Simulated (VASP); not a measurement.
**Mg2NCl: single point with PBEsol**

Mg2NCl:

```
CELL_PARAMETERS angstrom
1.52781 0.88208 5.76286
-1.52781 0.88208 5.76286
0.00000 -1.76417 5.76286
ATOMIC_POSITIONS crystal
Mg 0.22282 0.22282 0.22282
Mg 0.77719 0.77719 0.77719
N 0.50000 0.50000 0.50000
Cl 0.00000 0.00000 0.00000
```

This cell differs from its parent crystal: strain -0.080 along x and y, -0.040 along z.

```json
{"Program": "VASP 6.6.1", "Task": "single point", "Functional": "PBEsol", "Potentials or basis": "VASP PAW PBE potentials, release 64 (Mg, N, Cl)", "Cutoff": "520 eV", "k mesh": "9 × 9 × 9", "Occupations": "gaussian, width 0.05 eV", "Spin": "no spin polarisation", "Dipole correction": "no", "Further INCAR settings": "ALGO = Normal; EDIFF = 1e-07; NBANDS = 16"}
```

| Quantity | Value |
| --- | --- |
| Pressure | 24.6 GPa |
| Largest force | 0.971 eV/Å |
| Band gap on the k mesh | 3.23 eV (least direct gap 3.24 eV) |

Forces on the atoms (eV/Å):
```
Mg   0.000  0.000  0.971
Mg   0.000  0.000 -0.971
N    0.000  0.000  0.000
Cl   0.000  0.000  0.000
```

Stress tensor (GPa, compression positive):
```
29.28  0.00  0.00
 0.00 29.28  0.00
 0.00  0.00 15.22
```

Levels at points of the mesh, in eV from the valence-band top:
| k point | band 4 | band 5 | band 6 | band 7 | band 8 | band 9 | band 10 | band 11 | band 12 | band 13 |
| --- | --- | --- | --- | --- | --- | --- | --- | --- | --- | --- |
| (0.00, 0.00, 0.00) | -2.13 | -2.13 | -1.52 | 0.00 | 0.00 | 3.24 | 6.24 | 9.24 | 9.93 | 9.96 |

Run time: 3.3 min on 1 thread of Intel Xeon 8481C, on a shared host, peak memory 0.34 GiB.

Caveat: the cell differs from its parent crystal (strain -0.080 along x and y, -0.040 along z); the stress differs along the axes, from 15 to 29 GPa; the PAW data sets were made with another functional, which shifts forces and pressure a little. A k mesh can miss the band edges.
